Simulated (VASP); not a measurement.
# CuAu3 (P4/mmm) in VASP: single point with PBEsol

Aim: the single point of CuAu3 with PBEsol.

All numbers are computed with VASP 6.6.1; they aren't measurements. Logs are shortened: lines on timing, memory, paths and dates and some standing lists are left out, and cuts for length are marked.

## Step 1: The cell of the first run

The structure is tetragonal, space group P4/mmm (No. 123). The conventional cell has a = 4.093 Å, b = 4.093 Å, c = 3.736 Å, α = 90.00°, β = 90.00°, γ = 90.00°. Within 3.8 Å of Cu (site symmetry 4/mmm) lie 12 Au at 2.77 to 2.89 Å and 2 Cu at 3.74 Å. Au (site symmetry 4/mmm) has 10 Au at 2.77 to 3.74 Å and 4 Cu at 2.89 Å within 3.8 Å. Within 3.8 Å of Au (site symmetry mmm) lie 4 Cu at 2.77 Å and 10 Au at 2.77 to 3.74 Å.

## Step 2: Single point, PBEsol (uniaxial strain along a: -6.0 %, then relaxed in part)

INCAR reads:

```
PREC = Accurate
ENCUT = 520
EDIFF = 1E-6
ISMEAR = 0
SIGMA = 0.1
LREAL = F
LASPH = T
NELM = 100
ALGO = Fast
ISIF = 2
LWAVE = F
LCHARG = F
GGA = PS
NBANDS = 30
```

KPOINTS reads:

```
Automatic mesh
0
Gamma
  14 14 14
```

POSCAR reads:

```
CuAu3
1.0
    3.7357966438      0.0000000000      0.0000000000
    0.0000000000      4.0928949164      0.0000000000
    0.0000000000      0.0000000000      4.0928949164
Cu Au
1 3
Direct
    0.0000000000      0.0000000000      0.0000000000
    0.0000000000      0.5000000000      0.5000000000
    0.5000000000      0.0000000000      0.5000000000
    0.5000000000      0.5000000000      0.0000000000
```

Potentials or basis: VASP PAW PBE potentials, release 64 (Cu, Au).

Started as:

```sh
cat potpaw_PBE.64/Cu/POTCAR potpaw_PBE.64/Au/POTCAR > POTCAR
mpirun -np 1 vasp_std > vasp.out
```

OUTCAR:

```text
PREC = Accurate
   ENCUT = 520
   EDIFF = 1E-6
   ISMEAR = 0
   LREAL = F
   LASPH = T
   NELM = 100
   ISIF = 2
   GGA = PS

 ion  position               nearest neighbor table
   1  0.000  0.000  0.000-   3 2.77   4 2.77   3 2.77   4 2.77   3 2.77   4 2.77   3 2.77   4 2.77
                             2 2.89   2 2.89   2 2.89   2 2.89
   2  0.000  0.500  0.500-   3 2.77   4 2.77   4 2.77   3 2.77   3 2.77   4 2.77   4 2.77   3 2.77
                             1 2.89   1 2.89   1 2.89   1 2.89
   3  0.500  0.000  0.500-   1 2.77   2 2.77   1 2.77   2 2.77   1 2.77   2 2.77   1 2.77   2 2.77
                             4 2.89   4 2.89   4 2.89   4 2.89
   4  0.500  0.500  0.000-   1 2.77   2 2.77   2 2.77   1 2.77   1 2.77   2 2.77   2 2.77   1 2.77
                             3 2.89   3 2.89   3 2.89   3 2.89

  LATTYP: Found a simple tetragonal cell.
 ALAT       =     4.0928949164
 C/A-ratio  =     0.9127516636

  Lattice vectors:

 A1 = (   0.0000000000,   4.0928949164,   0.0000000000)
 A2 = (   0.0000000000,   0.0000000000,   4.0928949164)
 A3 = (   3.7357966438,   0.0000000000,   0.0000000000)

Analysis of symmetry for initial positions (statically):
=====================================================================
 Subroutine PRICEL returns:
 Original cell was already a primitive cell.

 Routine SETGRP: Setting up the symmetry group for a
 simple tetragonal supercell.

 Subroutine GETGRP returns: Found 16 space group operations
 (whereof 16 operations were pure point group operations)
 out of a pool of 16 trial point group operations.

The static configuration has the point symmetry D_4h.

Analysis of symmetry for dynamics (positions and initial velocities):
=====================================================================
 Subroutine PRICEL returns:
 Original cell was already a primitive cell.

 Routine SETGRP: Setting up the symmetry group for a
 simple tetragonal supercell.

 Subroutine GETGRP returns: Found 16 space group operations
 (whereof 16 operations were pure point group operations)
 out of a pool of 16 trial point group operations.

The dynamic configuration has the point symmetry D_4h.

 Subroutine INISYM returns: Found 16 space group operations
 (whereof 16 operations are pure point group operations),
 and found     1 'primitive' translations

----------------------------------------------------------------------------------------

                                     Primitive cell

  volume of cell :      62.5813

  direct lattice vectors                    reciprocal lattice vectors
     3.735796644  0.000000000  0.000000000     0.267680523  0.000000000  0.000000000
     0.000000000  4.092894916  0.000000000     0.000000000  0.244325843  0.000000000
     0.000000000  0.000000000  4.092894916     0.000000000  0.000000000  0.244325843

  length of vectors
     3.735796644  4.092894916  4.092894916     0.267680523  0.244325843  0.244325843

  position of ions in fractional coordinates (direct lattice)
     0.000000000  0.000000000  0.000000000
     0.000000000  0.500000000  0.500000000
     0.500000000  0.000000000  0.500000000
     0.500000000  0.500000000  0.000000000

  ion indices of the primitive-cell ions
   primitive index   ion index
                 1           1
                 2           2
                 3           3
                 4           4

----------------------------------------------------------------------------------------

 KPOINTS: Automatic mesh

Automatic generation of k-mesh.
 Grid dimensions read from file:
 generate k-points for:   14   14   14

 Generating k-lattice:

  Cartesian coordinates                     Fractional coordinates (reciprocal lattice)
     0.019120037  0.000000000  0.000000000     0.071428571  0.000000000  0.000000000
     0.000000000  0.017451846  0.000000000     0.000000000  0.071428571  0.000000000
     0.000000000  0.000000000  0.017451846     0.000000000  0.000000000  0.071428571

  Length of vectors
     0.019120037  0.017451846  0.017451846

  Shift w.r.t. Gamma in fractional coordinates (k-lattice)
     0.000000000  0.000000000  0.000000000

 Subroutine IBZKPT returns following result:
 ===========================================

 Found    288 irreducible k-points:

 Following reciprocal coordinates:
            Coordinates               Weight
  0.000000  0.000000  0.000000      1.000000
  0.071429  0.000000  0.000000      2.000000
  0.142857  0.000000  0.000000      2.000000
  0.214286  0.000000  0.000000      2.000000
  0.285714  0.000000  0.000000      2.000000
  0.357143  0.000000  0.000000      2.000000
[... 16 lines left out ...]
  0.428571  0.142857  0.000000      8.000000
  0.500000  0.142857  0.000000      4.000000
 [... further k-points ...]
   k-points           NKPTS =    288   k-points in BZ     NKDIM =    288   number of bands    NBANDS=     30
   number of dos      NEDOS =    301   number of ions     NIONS =      4
   total plane-waves  NPLWV =  25200
   dimension x,y,z NGX =    28 NGY =   30 NGZ =   30
   dimension x,y,z NGXF=    56 NGYF=   60 NGZF=   60
   ions per type =               1   3
   NGX,Y,Z   is equivalent  to a cutoff of  12.46, 12.19, 12.19 a.u.
   NGXF,Y,Z  is equivalent  to a cutoff of  24.92, 24.37, 24.37 a.u.
 SYSTEM =  unknown system
   PREC   = accura    normal or accurate (medium, high low for compatibility)
   ISTART =      0    job   : 0-new  1-cont  2-samecut
   ICHARG =      2    charge: 1-file 2-atom 10-const
   ISPIN  =      1    spin polarized calculation?
   LNONCOLLINEAR =      F non collinear calculations
   LSORBIT =      F    spin-orbit coupling
   LASPH  =      T    aspherical Exc in radial PAW
   ENCUT  =  520.0 eV  38.22 Ry    6.18 a.u.   6.95  7.61  7.61*2*pi/ulx,y,z
   NELM   =    100;   NELMIN=  2; NELMDL= -5     # of ELM steps
   EDIFF  = 0.1E-05   stopping-criterion for ELM
   LREAL  =      F    real-space projection
   EDIFFG = 0.1E-04   stopping-criterion for IOM
   NSW    =      0    number of steps for IOM
   IBRION =     -1    ionic relax: 0-MD 1-quasi-New 2-CG
   NFREE  =      0    steps in history (QN), initial steepest desc. (CG)
   ISIF   =      2    stress and relaxation
   ISYM   =      2    0-nonsym 1-usesym 2-fastsym
   POTIM  = 0.5000    time-step for ionic-motion
   TEBEG  =    0.0;   TEEND  =   0.0 temperature during run
   PSTRESS=    0.0 pullay stress
   NELECT =      44.0000    total number of electrons
   NUPDOWN=      -1.0000    fix difference up-down
   EMIN   =  10.00;   EMAX   =-10.00  energy-range for DOS
   EFERMI =   0.00;   METHOD = LEGACY
   ISMEAR =     0;   SIGMA  =   0.10  broadening in eV -4-tet -1-fermi 0-gaus
   EFERMI_NEDOS =   21; number of points for ismear=-14 and -15
   IALGO  =     68    algorithm
   IMIX   =      4    mixing-type and parameters
     AMIX     =   0.40;   BMIX     =  1.00
     AMIX_MAG =   1.60;   BMIX_MAG =  1.00
  volume/ion in A,a.u.               =      15.65       105.58
  Fermi-wavevector in a.u.,A,eV,Ry     =   1.455719  2.750910 28.832353  2.119118
  Thomas-Fermi vector in A             =   2.572721
   LORBIT       =      0    0 simple, 1 ext, 2 COOP (PROOUT), +10 PAW based schemes
   GGA     = PS    functional components
   LHFCALC =     F    Hartree Fock is set to
   AEXX    =    0.0000 exact exchange contribution
   IVDW    =     0    specifies the selected vdW correction
   LEPSILON=     F    determine dielectric tensor
   LRPA    =     F    only Hartree local field effects (RPA)
 non-spin polarized calculation
 RMM-DIIS sequential band-by-band and
 Gauss-broadening in eV      SIGMA  =   0.10
  energy-cutoff  :      520.00
  volume of cell :       62.58
 maximum number of plane-waves:      1712
 NGX is ok and might be reduce to    28

 number of electron      43.9999977 magnetization

 Free energy of the ion-electron system (eV)
  ---------------------------------------------------
  ext. energy  EPLUGINS =         0.00000000
  ---------------------------------------------------
  free energy    TOTEN  =       -16.16301688 eV

  energy without entropy =      -16.15811237  energy(sigma->0) =      -16.16056462

 E-fermi :   9.1420     XC(G=0): -12.9146

 val. band max:        9.1328853069   @ k =   0.1429   0.2857   0.2857
 cond. band min:       9.1432480104   @ k =   0.0714   0.5000   0.4286
 fundamental gap:      0.0103627035
 Fermi energy:         9.1420400549

 k-point     1 :       0.0000    0.0000    0.0000
  band No.  band energies     occupation
      1      -0.9213      2.00000
      2       1.5591      2.00000
      3       2.3528      2.00000
      4       2.4078      2.00000
      5       2.4078      2.00000
      6       2.4556      2.00000
[... 22 lines left out ...]
     29      18.2596      0.00000
     30      19.6041      0.00000

 k-point     2 :       0.0714    0.0000    0.0000
  band No.  band energies     occupation
      1      -0.8517      2.00000
      2       1.6045      2.00000
      3       2.4068      2.00000
      4       2.4373      2.00000
      5       2.4373      2.00000
      6       2.4791      2.00000
[... 22 lines left out ...]
     29      18.3896      0.00000
     30      19.5122      0.00000

 k-point     3 :       0.1429    0.0000    0.0000
  band No.  band energies     occupation
      1      -0.6452      2.00000
      2       1.7365      2.00000
      3       2.5257      2.00000
      4       2.5257      2.00000
      5       2.5481      2.00000
      6       2.5652      2.00000
[... 22 lines left out ...]
     29      18.7857      0.00000
     30      19.3470      0.00000

 k-point     4 :       0.2143    0.0000    0.0000
  band No.  band energies     occupation
      1      -0.3095      2.00000
      2       1.9419      2.00000
      3       2.6576      2.00000
      4       2.6725      2.00000
      5       2.6725      2.00000
      6       2.7730      2.00000
[... 22 lines left out ...]
     29      18.9532      0.00000
     30      19.0614      0.00000

 k-point     5 :       0.2857    0.0000    0.0000
  band No.  band energies     occupation
      1       0.1394      2.00000
      2       2.1933      2.00000
      3       2.7975      2.00000
      4       2.8205      2.00000
      5       2.8756      2.00000
      6       2.8756      2.00000
[... 22 lines left out ...]
     29      18.2812      0.00000
     30      18.7301      0.00000
[... 526 lines left out ...]
     29      18.8900      0.00000
     30      19.4220      0.00000

 k-point    22 :       0.3571    0.1429    0.0000
  band No.  band energies     occupation
      1       0.8414      2.00000
      2       2.5486      2.00000
      3       2.8959      2.00000
      4       2.9443      2.00000
      5       3.1546      2.00000
      6       3.2721      2.00000
[... 22 lines left out ...]
     29      18.8081      0.00000
     30      20.0952      0.00000

 k-point    23 :       0.4286    0.1429    0.0000
  band No.  band energies     occupation
      1       1.3599      2.00000
      2       2.5863      2.00000
      3       2.9494      2.00000
      4       3.1021      2.00000
      5       3.3547      2.00000
      6       3.4868      2.00000
[... 22 lines left out ...]
     29      18.7931      0.00000
     30      19.8120      0.00000

 k-point    24 :       0.5000    0.1429    0.0000
  band No.  band energies     occupation
      1       1.6503      2.00000
      2       2.4595      2.00000
      3       3.0234      2.00000
      4       3.1780      2.00000
      5       3.4519      2.00000
      6       3.5714      2.00000
[... 22 lines left out ...]
     29      18.8260      0.00000
     30      19.6097      0.00000

 [... further k-points ...]
[... 5 lines left out ...]
  --------------------------------------------------------------------------------------
  -------------------------------------------------------------------------------------
  Total        0.8371967     -0.1729432     -0.1729432      0.0000000      0.0000000      0.0000000
  in kB       21.4335289     -4.4276131     -4.4276131      0.0000000      0.0000000      0.0000000
  external PRESSURE =       4.1927675 kB  Pullay stress =       0.0000000 kB

 VOLUME and BASIS-vectors are now :
 -----------------------------------------------------------------------------
  energy-cutoff  :      520.00
  volume of cell :       62.58
      direct lattice vectors                 reciprocal lattice vectors
     3.735796644  0.000000000  0.000000000     0.267680523  0.000000000  0.000000000
     0.000000000  4.092894916  0.000000000     0.000000000  0.244325843  0.000000000
     0.000000000  0.000000000  4.092894916     0.000000000  0.000000000  0.244325843

 POSITION                                       TOTAL-FORCE (eV/Angst)
 -----------------------------------------------------------------------------------
      0.00000      0.00000      0.00000         0.000000      0.000000      0.000000
      0.00000      2.04645      2.04645         0.000000      0.000000      0.000000
      1.86790      0.00000      2.04645         0.000000      0.000000      0.000000
      1.86790      2.04645      0.00000         0.000000      0.000000      0.000000
 -----------------------------------------------------------------------------------
    total drift:                                0.000000      0.000000      0.000000

  FREE ENERGIE OF THE ION-ELECTRON SYSTEM (eV)
  ---------------------------------------------------
  free  energy   TOTEN  =       -16.1630168775 eV

  energy  without entropy=      -16.1581123724  energy(sigma->0) =      -16.16056462
```

It took 8.2 min on 1 thread of Intel Xeon 8259CL, shared host; peak memory 0.53 GiB.

Results:

* Free energy: -16.1630 eV
* Pressure: 0.4 GPa
* Band gap on the k mesh: zero (bands 22 and 23 overlap by 2.14 eV)

Stress tensor (GPa, compression positive):
```
 2.14  0.00  0.00
 0.00 -0.44  0.00
 0.00  0.00 -0.44
```

Levels at points of the mesh, in eV from the Fermi level:
```csv
k point,band 19,band 20,band 21,band 22,band 23,band 24,band 25,band 26
"(0.00, 0.00, 0.00)",-1.47,-1.31,-1.31,0.43,0.43,2.14,5.19,5.90
"(0.50, 0.00, 0.00)",-2.06,-2.05,-1.86,-1.63,4.65,4.86,5.99,5.99
"(0.00, 0.50, 0.00)",-2.19,-1.90,-1.40,-1.39,5.18,5.30,5.63,5.76
"(0.50, 0.50, 0.00)",-2.15,-2.13,-0.60,-0.02,0.19,0.20,7.97,8.28
"(0.00, 0.50, 0.50)",-2.24,-2.24,-1.04,-0.53,-0.53,-0.53,9.32,10.38
"(0.50, 0.50, 0.50)",-1.57,-1.51,-1.16,-1.11,-1.11,-1.08,2.98,2.98
```

Caveat: the cell differs from its parent crystal (uniaxial strain along a: -6.0 %, then relaxed in part); the PAW data sets were made with another functional, which shifts forces and pressure a little; spin-orbit coupling is left out, which moves the levels of the heavy elements.
